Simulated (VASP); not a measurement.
# Al (P6_3/mmc) in VASP: a series of runs, part 2 of 2

VASP 6.6.1.

### 5 Single point, PBEsol

This run uses another cell than the first one, of 18.28 Å³/atom.

Input file INCAR:

```
SYSTEM = Al
PREC = Accurate
ENCUT = 520
EDIFF = 1E-6
ISMEAR = 0
SIGMA = 0.15
LREAL = .FALSE.
LASPH = .TRUE.
NELM = 60
ALGO = Normal
ISIF = 2
LWAVE = .FALSE.
LCHARG = .FALSE.
GGA = PS
NBANDS = 10
```

Input file KPOINTS:

```
Automatic mesh
0
G
  18 18 10
  0 0 0
```

Input file POSCAR:

```
Al
1.0
    2.9694000000      0.0000000000      0.0000000000
   -1.4847000000      2.5715758340      0.0000000000
    0.0000000000      0.0000000000      4.7867000000
Al
2
Direct
    0.6666666667      0.3333333333      0.7500000000
    0.3333333333      0.6666666667      0.2500000000
```

Potentials or basis: VASP PAW PBE potentials, release 64 (Al).

Command:

```sh
$ cat potpaw_PBE.64/Al/POTCAR > POTCAR
$ mpirun -np 1 vasp_std > vasp.out
```

OUTCAR:

```text
SYSTEM = Al
   PREC = Accurate
   ENCUT = 520
   EDIFF = 1E-6
   ISMEAR = 0
   LREAL = .FALSE.
   LASPH = .TRUE.
   NELM = 60
   ISIF = 2
   GGA = PS

 ion  position               nearest neighbor table
   1  0.667  0.333  0.750-   2 2.94   2 2.94   2 2.94   2 2.94   2 2.94   2 2.94
   2  0.333  0.667  0.250-   1 2.94   1 2.94   1 2.94   1 2.94   1 2.94   1 2.94

  LATTYP: Found a hexagonal cell.
 ALAT       =     2.9694000000
 C/A-ratio  =     1.6120091601

  Lattice vectors:

 A1 = (   2.9694000000,   0.0000000000,   0.0000000000)
 A2 = (  -1.4847000000,   2.5715758340,   0.0000000000)
 A3 = (   0.0000000000,   0.0000000000,   4.7867000000)

Analysis of symmetry for initial positions (statically):
=====================================================================
 Subroutine PRICEL returns:
 Original cell was already a primitive cell.

 Routine SETGRP: Setting up the symmetry group for a
 hexagonal supercell.

 Subroutine GETGRP returns: Found 24 space group operations
 (whereof 12 operations were pure point group operations)
 out of a pool of 24 trial point group operations.

The static configuration has the point symmetry D_3d.
 The point group associated with its full space group is D_6h.

Analysis of symmetry for dynamics (positions and initial velocities):
=====================================================================
 Subroutine PRICEL returns:
 Original cell was already a primitive cell.

 Routine SETGRP: Setting up the symmetry group for a
 hexagonal supercell.

 Subroutine GETGRP returns: Found 24 space group operations
 (whereof 12 operations were pure point group operations)
 out of a pool of 24 trial point group operations.

The dynamic configuration has the point symmetry D_3d.
 The point group associated with its full space group is D_6h.

 Subroutine INISYM returns: Found 24 space group operations
 (whereof 12 operations are pure point group operations),
 and found     1 'primitive' translations

----------------------------------------------------------------------------------------
[... 121 lines left out ...]
   IVDW    =     0    specifies the selected vdW correction
   LEPSILON=     F    determine dielectric tensor
   LRPA    =     F    only Hartree local field effects (RPA)
 non-spin polarized calculation
 Gauss-broadening in eV      SIGMA  =   0.15
  energy-cutoff  :      520.00
  volume of cell :       36.55
 maximum number of plane-waves:      1014
 NGX is ok and might be reduce to    24
   NGX = 11   NGY = 11   NGZ = 17

 number of electron       6.0000000 magnetization

 Free energy of the ion-electron system (eV)
  ---------------------------------------------------
  ext. energy  EPLUGINS =         0.00000000
  ---------------------------------------------------
  free energy    TOTEN  =        -8.02614870 eV

  energy without entropy =       -8.01470753  energy(sigma->0) =       -8.02042812

 E-fermi :   6.9085     XC(G=0):  -9.8912

 val. band max:        6.8836939642   @ k =   0.2778   0.1111   0.3000
 cond. band min:       6.9112784711   @ k =   0.3333   0.2778   0.3000
 fundamental gap:      0.0275845069
 Fermi energy:         6.9084558078

 k-point     1 :       0.0000    0.0000    0.0000
  band No.  band energies     occupation
      1      -3.5194      2.00000
      2       2.7965      2.00000
      3       2.8310      2.00000
      4      16.4473      0.00000
      5      16.4473      0.00000
      6      17.1580      0.00000
      7      17.1580      0.00000
      8      18.6354      0.00000
      9      19.7395      0.00000
     10      20.2408      0.00000
[... 287 lines left out ...]
 k-point    24 :       0.3889    0.1111    0.0000
  band No.  band energies     occupation
      1       1.0299      2.00000
      2       3.4378      2.00000
      3       7.0397      0.21611
      4       7.3035      0.00020
      5       9.1097      0.00000
      6       9.5595      0.00000
      7      10.0359      0.00000
      8      15.2782      0.00000
      9      15.4573      0.00000
     10      16.3955      0.00000

 [... further k-points ...]

------------------------ aborting loop because EDIFF is reached ----------------------------------------

  FORCE on cell =-STRESS in cart. coord.  units (eV):
  Direction    XX          YY          ZZ          XY          YZ          ZX
  --------------------------------------------------------------------------------------
  -------------------------------------------------------------------------------------
  Total       -1.6158721     -1.6158721     -1.4702834      0.0000000     -0.0000000      0.0000000
  in kB      -70.8293614    -70.8293614    -64.4476955      0.0000000     -0.0000000      0.0000000
  external PRESSURE =     -68.7021394 kB  Pullay stress =       0.0000000 kB

 VOLUME and BASIS-vectors are now :
 -----------------------------------------------------------------------------
  energy-cutoff  :      520.00
  volume of cell :       36.55
      direct lattice vectors                 reciprocal lattice vectors
     2.969400000  0.000000000  0.000000000     0.336768371  0.194433309  0.000000000
    -1.484700000  2.571575834  0.000000000     0.000000000  0.388866619  0.000000000
     0.000000000  0.000000000  4.786700000     0.000000000  0.000000000  0.208912194

 POSITION                                       TOTAL-FORCE (eV/Angst)
 -----------------------------------------------------------------------------------
      1.48470      0.85719      3.59002         0.000000     -0.000000      0.000000
     -0.00000      1.71438      1.19667        -0.000000      0.000000      0.000000
 -----------------------------------------------------------------------------------
    total drift:                                0.000000     -0.000000      0.000000

  FREE ENERGIE OF THE ION-ELECTRON SYSTEM (eV)
  ---------------------------------------------------
  free  energy   TOTEN  =        -8.0261487016 eV

  energy  without entropy=       -8.0147075342  energy(sigma->0) =       -8.02042812
```

It took 17 s on 1 thread of Intel Xeon 6975P-C (Granite Rapids), shared host; peak memory 0.19 GiB.

What came out:

```
Free energy            : -8.0261 eV
Pressure               : -6.9 GPa
Band gap on the k mesh : zero (bands 3 and 4 overlap by 7.20 eV)
```

Stress tensor (GPa, compression positive):
```
-7.08  0.00  0.00
 0.00 -7.08  0.00
 0.00  0.00 -6.44
```

Levels at points of the mesh, in eV from the Fermi level:
| k point | band 1 | band 2 | band 3 | band 4 | band 5 | band 6 | band 7 | band 8 |
| --- | --- | --- | --- | --- | --- | --- | --- | --- |
| (0.00, 0.00, 0.00) | -10.43 | -4.11 | -4.08 | 9.54 | 9.54 | 10.25 | 10.25 | 11.73 |
| (0.50, 0.00, 0.00) | -5.10 | -4.76 | 0.64 | 1.09 | 1.58 | 1.65 | 5.01 | 6.60 |
| (0.00, 0.00, 0.50) | -8.82 | -8.82 | 3.48 | 3.48 | 10.87 | 10.87 | 10.87 | 10.87 |
| (0.50, 0.00, 0.50) | -3.63 | -3.63 | -3.10 | -3.10 | 6.41 | 6.41 | 7.34 | 7.34 |

Caveat: the cell stands under tension; the PAW data sets were made with another functional, which shifts forces and pressure a little.

### 6 Summary

```csv
cell,gap on the mesh (eV),pressure (GPa)
"a = 3.049, b = 3.049, c = 4.490 Å, angles 90.0, 90.0, 120.0°, 2 atoms",none,-5.6
"a = 2.929, b = 2.930, c = 4.861 Å, angles 90.0, 90.0, 120.0°, 2 atoms",none,-6.3
"a = 2.890, b = 2.890, c = 5.009 Å, angles 90.0, 90.0, 120.0°, 2 atoms",none,-6.3
"a = 2.969, b = 2.969, c = 4.787 Å, angles 90.0, 90.0, 120.0°, 2 atoms",none,-6.9
```

Alike in all rows: task single point; level PBEsol; potentials or basis VASP PAW PBE potentials, release 64 (Al); no spin polarisation; k mesh 18 × 18 × 10; cutoff (eV) 520; smearing gaussian 0.15 eV.

Caveats: the cell stands under tension; the PAW data sets were made with another functional, which shifts forces and pressure a little.

Total energies depend on the potentials used, so only differences within one code and one set of settings carry meaning.

The gap in the log of VASP goes by the Fermi energy; the results here count the filled bands.